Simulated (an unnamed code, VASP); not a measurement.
Two plane-wave programs on KBr

```xyz
4
Lattice="4.5593 0.0000 0.0000 -2.2796 3.9485 0.0000 0.0000 0.0000 8.4419" Properties=species:S:1:pos:R:3 pbc="T T T"
K     0.0000    0.0000    0.0000
K     0.0000    0.0000    4.2210
Br    0.0000    2.6323    2.1105
Br    2.2796    1.3162    6.3314
```

Change from the starting cell: uniaxial_z strain +5.3%.

Alike in both runs: task single point; functional PBE; k mesh 6 × 6 × 4; occupations fermi-dirac, width 0.02 eV; no spin polarisation.

|  | VASP | unnamed code |
| --- | --- | --- |
| version | VASP 6.6.1 | unnamed code |
| potentials or method | VASP PAW PBE potentials, release 64 (K_sv, Br) | plane waves, PAW |
| plane-wave cutoff (eV) | 520 | 420 |
| valence electrons in the cell | 32 | 32 |

```csv
,VASP,unnamed code,unnamed code less VASP
gap on the k mesh at the Fermi level (eV),4.11,4.11,+0.001
pressure (GPa),-0.1,-0.1,-0.02
"traceless stress, the component that is largest in VASP (GPa)",-0.70,-0.71,-0.006
```

Time and hardware:

- unnamed code: 1.5 s of wall time on 4 threads (processor not recorded), started by `dft run input.yaml --threads 4 --pin off --max-ram 3686MiB --backend cpu --events-out ev --progress --plain --runs-dir out`.

Each run was timed once on a shared host, so it is rough. A run may also have computed things that aren't shown. The unnamed code was a development build. These times show the scale of the cost.
